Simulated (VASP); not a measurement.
# AlN (P6_3/mmc) in VASP: single point with r2SCAN

Aim: the single point of AlN with r2SCAN.

All numbers are computed with VASP 6.6.1; they aren't measurements. Logs are shortened: lines on timing, memory, paths and dates and some standing lists are left out, and cuts for length are marked.

### Step 1. The cell of the first run

The structure is hexagonal, space group P6_3/mmc (No. 194). Conventional cell: a = 3.312 Å, b = 3.312 Å, c = 4.188 Å, α = 90.00°, β = 90.00°, γ = 120.00°. Al (site symmetry -6m2) has 5 N at 1.91 to 2.09 Å within 2.5 Å. Within 2.5 Å of N (site symmetry -6m2) lie 5 Al at 1.91 to 2.09 Å.

### Step 2. Single point, r2SCAN

The input, POSCAR:

```
AlN
1.0
    3.3121160000      0.0000000000      0.0000000000
   -1.6560580000      2.8683760000      0.0000000000
    0.0000000000      0.0000000000      4.1875630000
Al N
2 2
Direct
    0.3333333333      0.6666666667      0.7500000000
    0.6666666667      0.3333333333      0.2500000000
    0.3333333333      0.6666666667      0.2500000000
    0.6666666667      0.3333333333      0.7500000000
```

The input, INCAR.step1:

```
SYSTEM = AlN
PREC     = Accurate       ! precision mode
ENCUT    = 660            ! plane-wave cutoff, eV
ISMEAR   = 1              ! smearing method
SIGMA    = 0.01           ! smearing width, eV
LREAL    = .False.        ! projectors in reciprocal space
LASPH    = .True.         ! aspherical terms in the spheres
NELM     = 120            ! most SCF steps
NBANDS   = 16             ! bands
GGA      = PE             ! functional
ALGO     = Normal         ! electronic algorithm
EDIFF    = 1E-5           ! SCF threshold, eV
LWAVE    = .True.         ! write WAVECAR
LCHARG   = .False.        ! write CHGCAR
GGA_COMPAT= .False.
```

The input, INCAR.step2:

```
SYSTEM = AlN
PREC     = Accurate       ! precision mode
ENCUT    = 660            ! plane-wave cutoff, eV
EDIFF    = 1E-6           ! SCF threshold, eV
ISMEAR   = 1              ! smearing method
SIGMA    = 0.01           ! smearing width, eV
LREAL    = .False.        ! projectors in reciprocal space
LASPH    = .True.         ! aspherical terms in the spheres
NELM     = 120            ! most SCF steps
ALGO     = Normal         ! electronic algorithm
ISIF     = 2              ! what is computed and relaxed
LWAVE    = .False.        ! write WAVECAR
LCHARG   = .False.        ! write CHGCAR
METAGGA  = R2SCAN         ! meta-GGA
LMIXTAU  = .True.       
NBANDS   = 16             ! bands
ISTART   = 1            
GGA_COMPAT= .False.
```

The input, KPOINTS:

```
Automatic mesh
0
Gamma
  6 6 4
  0 0 0
```

Potentials or basis: VASP PAW PBE potentials, release 64 (Al, N).

Command:

```console
$ cat potpaw_PBE.64/Al/POTCAR potpaw_PBE.64/N/POTCAR > POTCAR
$ cp INCAR.step1 INCAR
$ mpirun -np 1 vasp_std > vasp.out
$ cp INCAR.step2 INCAR
$ mpirun -np 1 vasp_std > vasp.out
```

OUTCAR:

```text
SYSTEM = AlN
   PREC = Accurate
   ENCUT = 660
   EDIFF = 1E-6
   ISMEAR = 1
   LREAL = .False.
   LASPH = .True.
   NELM = 120
   ISIF = 2
   METAGGA = R2SCAN
   ISTART = 1

 ion  position               nearest neighbor table
   1  0.333  0.667  0.750-   4 1.91   4 1.91   4 1.91   3 2.09   3 2.09   2 2.84   2 2.84   2 2.84
                             2 2.84   2 2.84   2 2.84
   2  0.667  0.333  0.250-   3 1.91   3 1.91   3 1.91   4 2.09   4 2.09   1 2.84   1 2.84   1 2.84
                             1 2.84   1 2.84   1 2.84
   3  0.333  0.667  0.250-   2 1.91   2 1.91   2 1.91   1 2.09   1 2.09
   4  0.667  0.333  0.750-   1 1.91   1 1.91   1 1.91   2 2.09   2 2.09

  LATTYP: Found a hexagonal cell.
 ALAT       =     3.3121160000
 C/A-ratio  =     1.2643165276

  Lattice vectors:

 A1 = (   3.3121160000,   0.0000000000,   0.0000000000)
 A2 = (  -1.6560580000,   2.8683760000,   0.0000000000)
 A3 = (   0.0000000000,   0.0000000000,   4.1875630000)

Analysis of symmetry for initial positions (statically):
=====================================================================
 Subroutine PRICEL returns:
 Original cell was already a primitive cell.

 Routine SETGRP: Setting up the symmetry group for a
 hexagonal supercell.

 Subroutine GETGRP returns: Found 24 space group operations
 (whereof 12 operations were pure point group operations)
 out of a pool of 24 trial point group operations.

The static configuration has the point symmetry D_3d.
 The point group associated with its full space group is D_6h.

Analysis of symmetry for dynamics (positions and initial velocities):
=====================================================================
 Subroutine PRICEL returns:
 Original cell was already a primitive cell.

 Routine SETGRP: Setting up the symmetry group for a
 hexagonal supercell.

 Subroutine GETGRP returns: Found 24 space group operations
 (whereof 12 operations were pure point group operations)
 out of a pool of 24 trial point group operations.

The dynamic configuration has the point symmetry D_3d.
 The point group associated with its full space group is D_6h.

 Subroutine INISYM returns: Found 24 space group operations
 (whereof 12 operations are pure point group operations),
 and found     1 'primitive' translations

----------------------------------------------------------------------------------------
[... 93 lines left out ...]
   EDIFF  = 0.1E-05   stopping-criterion for ELM
   LREAL  =      F    real-space projection
   EDIFFG = 0.1E-04   stopping-criterion for IOM
   NSW    =      0    number of steps for IOM
   IBRION =     -1    ionic relax: 0-MD 1-quasi-New 2-CG
   NFREE  =      0    steps in history (QN), initial steepest desc. (CG)
   ISIF   =      2    stress and relaxation
   ISYM   =      2    0-nonsym 1-usesym 2-fastsym
   POTIM  = 0.5000    time-step for ionic-motion
   TEBEG  =    0.0;   TEEND  =   0.0 temperature during run
   PSTRESS=    0.0 pullay stress
   NELECT =      16.0000    total number of electrons
   NUPDOWN=      -1.0000    fix difference up-down
   EMIN   =  10.00;   EMAX   =-10.00  energy-range for DOS
   EFERMI =   0.00;   METHOD = LEGACY
   ISMEAR =     1;   SIGMA  =   0.01  broadening in eV -4-tet -1-fermi 0-gaus
   EFERMI_NEDOS =   21; number of points for ismear=-14 and -15
   IALGO  =     38    algorithm
   IMIX   =      4    mixing-type and parameters
     AMIX     =   0.40;   BMIX     =  1.00
     AMIX_MAG =   1.60;   BMIX_MAG =  1.00
  volume/ion in A,a.u.               =       9.95        67.12
  Fermi-wavevector in a.u.,A,eV,Ry     =   1.208409  2.283561 19.867928  1.460252
  Thomas-Fermi vector in A             =   2.344017
   LORBIT       =      0    0 simple, 1 ext, 2 COOP (PROOUT), +10 PAW based schemes
   METAGGA = R2SCAN    functional components
   LHFCALC =     F    Hartree Fock is set to
   AEXX    =    0.0000 exact exchange contribution
   IVDW    =     0    specifies the selected vdW correction
   LEPSILON=     F    determine dielectric tensor
   LRPA    =     F    only Hartree local field effects (RPA)
 non-spin polarized calculation
 Methfessel and Paxton  Order N= 1 SIGMA  =   0.01
  energy-cutoff  :      660.00
  volume of cell :       39.78
 maximum number of plane-waves:      1547
 NGX is ok and might be reduce to    28

 number of electron      16.0000002 magnetization

 Free energy of the ion-electron system (eV)
  ---------------------------------------------------
  ext. energy  EPLUGINS =         0.00000000
  ---------------------------------------------------
  free energy    TOTEN  =       -37.99193459 eV

  energy without entropy =      -37.99193459  energy(sigma->0) =      -37.99193459

 E-fermi :   7.8121     XC(G=0): -11.6968

 val. band max:        7.7644387459   @ k =   0.0000   0.0000   0.0000
 cond. band min:      11.6223399105   @ k =   0.0000   0.0000   0.0000
 fundamental gap:      3.8579011646
 Fermi energy:         7.8121128748

 k-point     1 :       0.0000    0.0000    0.0000
  band No.  band energies     occupation
      1      -9.8890      2.00000
      2      -6.2732      2.00000
      3       0.7017      2.00000
      4       4.3516      2.00000
      5       4.3516      2.00000
      6       6.0609      2.00000
[... 376 lines left out ...]
      3       0.7860      2.00000
      4       0.7860      2.00000
      5       2.5165      2.00000
      6       2.5165      2.00000
[... 8 lines left out ...]
     15      21.4181      0.00000
     16      21.4181      0.00000

------------------------ aborting loop because EDIFF is reached ----------------------------------------

  FORCE on cell =-STRESS in cart. coord.  units (eV):
  Direction    XX          YY          ZZ          XY          YZ          ZX
  --------------------------------------------------------------------------------------
  -------------------------------------------------------------------------------------
  Total       -1.3285717     -1.3285712     -1.4466713      0.0000000      0.0000000     -0.0000000
  in kB      -53.5047850    -53.5047627    -58.2609401      0.0000000      0.0000000     -0.0000000
  external PRESSURE =     -55.0901626 kB  Pullay stress =       0.0000000 kB

 VOLUME and BASIS-vectors are now :
 -----------------------------------------------------------------------------
  energy-cutoff  :      660.00
  volume of cell :       39.78
      direct lattice vectors                 reciprocal lattice vectors
     3.312116000  0.000000000  0.000000000     0.301921793  0.174314664  0.000000000
    -1.656058000  2.868376000  0.000000000     0.000000000  0.348629329  0.000000000
     0.000000000  0.000000000  4.187563000     0.000000000  0.000000000  0.238802377

 POSITION                                       TOTAL-FORCE (eV/Angst)
 -----------------------------------------------------------------------------------
     -0.00000      1.91225      3.14067         0.000000     -0.000000      0.000000
      1.65606      0.95613      1.04689         0.000000      0.000000      0.000000
     -0.00000      1.91225      1.04689        -0.000000     -0.000000      0.000000
      1.65606      0.95613      3.14067        -0.000000      0.000000      0.000000
 -----------------------------------------------------------------------------------
    total drift:                               -0.000000     -0.000000     -0.000000

  FREE ENERGIE OF THE ION-ELECTRON SYSTEM (eV)
  ---------------------------------------------------
  free  energy   TOTEN  =       -37.9919345917 eV

  energy  without entropy=      -37.9919345917  energy(sigma->0) =      -37.99193459
```

OUTCAR.step1:

```text
SYSTEM = AlN
   PREC = Accurate
   ENCUT = 660
   ISMEAR = 1
   LREAL = .False.
   LASPH = .True.
   NELM = 120
[... 626 lines left out ...]
      1.65606      0.95613      1.04689        -0.000000      0.000000      0.000000
     -0.00000      1.91225      1.04689        -0.000000      0.000000      0.000000
      1.65606      0.95613      3.14067         0.000000     -0.000000      0.000000
 -----------------------------------------------------------------------------------
    total drift:                               -0.000000     -0.000000     -0.000000

  FREE ENERGIE OF THE ION-ELECTRON SYSTEM (eV)
  ---------------------------------------------------
  free  energy   TOTEN  =       -29.3262782053 eV

  energy  without entropy=      -29.3262782053  energy(sigma->0) =      -29.32627821
```

Run time: 2.3 min. Hardware: 1 thread of Intel Xeon 8259CL, shared host; peak memory 0.17 GiB.

Results:

```yaml
Free_energy: -37.9919 eV
Pressure: -5.5 GPa
Band_gap_on_the_k_mesh: 3.86 eV
```

Levels at points of the mesh, in eV from the valence-band top:
| k point | band 4 | band 5 | band 6 | band 7 | band 8 | band 9 | band 10 | band 11 | band 12 | band 13 |
| --- | --- | --- | --- | --- | --- | --- | --- | --- | --- | --- |
| (0.00, 0.00, 0.00) | -3.41 | -3.41 | -1.70 | -1.70 | 0.00 | 3.86 | 5.20 | 9.03 | 9.03 | 12.13 |
| (0.50, 0.00, 0.00) | -4.87 | -4.64 | -4.40 | -2.95 | -1.52 | 4.54 | 7.85 | 7.86 | 9.86 | 10.29 |
| (0.00, 0.00, 0.50) | -3.84 | -2.60 | -2.60 | -2.60 | -2.60 | 6.32 | 6.32 | 9.18 | 9.18 | 9.18 |
| (0.50, 0.00, 0.50) | -7.39 | -3.36 | -3.36 | -1.80 | -1.80 | 5.70 | 5.70 | 10.10 | 10.10 | 12.50 |

Caveat: the cell stands under tension; the PAW data sets were made with another functional, which shifts forces and pressure a little.
